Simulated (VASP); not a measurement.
A run of VASP 6.6.1:

Contents of INCAR:

```
SYSTEM = Cd2S
PREC     = Accurate       ! precision mode
ENCUT    = 520            ! plane-wave cutoff, eV
EDIFF    = 1E-7           ! SCF threshold, eV
ISMEAR   = 0              ! smearing method
SIGMA    = 0.05           ! smearing width, eV
LREAL    = .FALSE.        ! projectors in reciprocal space
LASPH    = .TRUE.         ! aspherical terms in the spheres
NELM     = 80             ! most SCF steps
ALGO     = Normal         ! electronic algorithm
ISIF     = 2              ! what is computed and relaxed
LWAVE    = .FALSE.        ! write WAVECAR
LCHARG   = .TRUE.         ! write CHGCAR
GGA      = PS             ! functional
LELF     = .TRUE.         ! ELF
LVHAR    = .TRUE.       
NBANDS   = 22             ! bands
```

Contents of KPOINTS:

```
regular mesh
0
G
  12 12 6
  0 0 0
```

POSCAR

```
Cd2S
1.0
    4.0775874804     -0.2061380959      0.2377602029
   -2.2173145680      3.4282511101     -0.2377567157
    0.3485515200     -0.2012304109      5.8499725278
Cd S
2 1
Direct
    0.6572957839      0.3427042161      0.5894549869
    0.3249492825      0.6750507175      0.9326409927
    0.3510882637      0.6489117363      0.3550610204
```

Potentials or basis: VASP PAW PBE potentials, release 64 (Cd, S).

Command:

```sh
$ cat potpaw_PBE.64/Cd/POTCAR potpaw_PBE.64/S/POTCAR > POTCAR
$ mpirun -np 1 vasp_std > vasp.out
```

Hardware: 1 thread of AMD EPYC 9R45 96-Core Processor (Zen 5), on a shared host.

Question: How long does it take, and how much memory?

Answer: It took 3.6 min on 1 thread of AMD EPYC 9R45 96-Core Processor (Zen 5), with other jobs on the host, peak memory 0.44 GiB. Counts: scf iterations 15, k points 242.
